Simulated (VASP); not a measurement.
The system is BiIr (rocksalt type).

```xyz
2
Lattice="0.0000 2.8125 2.8125 2.8125 0.0000 2.8125 2.8125 2.8125 0.0000" Properties=species:S:1:pos:R:3 pbc="T T T"
Ir    0.0000    0.0000    0.0000
Bi    2.8125    2.8125    2.8125
```

Base run:

| Quantity | Value |
| --- | --- |
| Program | VASP 6.6.1 |
| Functional | PBE |
| Potentials or basis | VASP PAW PBE potentials, release 64 (Ir, Bi_d) |
| Cutoff | 500 eV |
| k mesh | 17 × 17 × 17 |
| Occupations | fermi-dirac, width 0.08 eV |
| Spin | no spin polarisation |

Its results: band gap on the k mesh zero (bands 12 and 13 overlap by 2.52 eV); pressure 0.1 GPa.

Task: The run is repeated on the same cell with these changes: k mesh from 17 × 17 × 17 to 4 × 4 × 4. What comes out?

Result: Band gap on the k mesh zero (bands 12 and 13 overlap by 2.75 eV); pressure -1.3 GPa.

Caveats: some runs use coarse meshes; spin-orbit coupling is left out, which moves the levels of the heavy elements.

Run times: of two timed runs behind this (PBE single point; inputs of 2 atoms), the shorter took 5.6 s of wall time and the longer 2.1 min, on one MPI rank of Intel Xeon 8481C. Launch command: `mpirun -np 1 vasp_std > vasp.out`. The hosts were shared with other jobs.
